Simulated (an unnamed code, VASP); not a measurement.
## Sc in VASP and in the unnamed code

File POSCAR:

```
Sc
1.0
    0.0000000000      2.0888600000      2.4521400000
    2.0888600000      0.0000000000      2.4521400000
    2.0888600000      2.0888600000      0.0000000000
Sc
1
Direct
    0.0000000000      0.0000000000      0.0000000000
```

INCAR.step1

```
SYSTEM = Sc
  PREC = Accurate
  ENCUT = 520
  ISMEAR = 0
  SIGMA = 0.15
  LREAL = .False.
  LASPH = .True.
  NELM = 80
  NBANDS = 12
  GGA = PE
  ALGO = Normal
  EDIFF = 1E-4
  LWAVE = .True.
  LCHARG = .False.
```

INCAR.step2

```
SYSTEM = Sc
  PREC = Accurate
  ENCUT = 520
  EDIFF = 1E-6
  ISMEAR = 0
  SIGMA = 0.15
  LREAL = .False.
  LASPH = .True.
  NELM = 80
  ALGO = Normal
  ISIF = 2
  LWAVE = .False.
  LCHARG = .False.
  METAGGA = R2SCAN
  LMIXTAU = .True.
  NBANDS = 12
  ISTART = 1
```

File KPOINTS:

```
regular mesh
0
Gamma
  18 18 18
  0 0 0
```

Input for the unnamed code:

```yaml
crystal:
  lattice:
    - [0.0, 2.08886, 2.45214]
    - [2.08886, 0.0, 2.45214]
    - [2.08886, 2.08886, 0.0]
  atoms:
    - { symbol: Sc, position: [0.0, 0.0, 0.0] }
basis:
  ecutwfc: 500
kpoints:
  mp_grid: { grid: [18, 18, 18] }
hamiltonian:
  xc: r2scan
scf:
  occupations: { method: gaussian, width: 0.15 }
output:
  forces: true
  stress: true
  eigenvalues: true
```

Change from the starting cell: strain -0.080 along x and y, +0.080 along z, atoms carried along.

Alike in both runs: task single point; functional r2SCAN; k mesh 18 × 18 × 18; occupations gaussian, width 0.15 eV; no spin polarisation.

|  | VASP | unnamed code |
| --- | --- | --- |
| version | VASP 6.6.1 | unnamed code |
| potentials or method | VASP PAW PBE potentials, release 64 (Sc_sv) | scalar-relativistic, plane waves, PAW |
| plane-wave cutoff (eV) | 520 | 500 |
| valence electrons in the cell | 11 | 11 |

|  | VASP | unnamed code | unnamed code less VASP |
| --- | --- | --- | --- |
| gap on the k mesh at the Fermi level (eV) | none | none | - |
| pressure (GPa) | 10.2 | 9.9 | -0.25 |
| traceless stress, the component that is largest in VASP (GPa) | -2.19 | -2.16 | +0.028 |

VASP's potentials were made for PBE, not for r2SCAN. A gap of «none» marks a metal or a gap that the smearing closes.

Run times:

|  | VASP | unnamed code |
| --- | --- | --- |
| wall time | not given | 12 s |
| run on | 1 core | 1 thread |
| processor | Intel Xeon 8259CL | Arm Neoverse V1 |
| launch command | `mpirun -np 1 vasp_std > vasp.out` | `dft run input.yaml --threads 1 --pin off --max-ram 2560MiB --backend cpu --events-out ev --progress --plain --runs-dir out` |

Each time is that of a single run on a shared host, so it is rough. A time includes anything else that the run computed. The unnamed code was a development build.
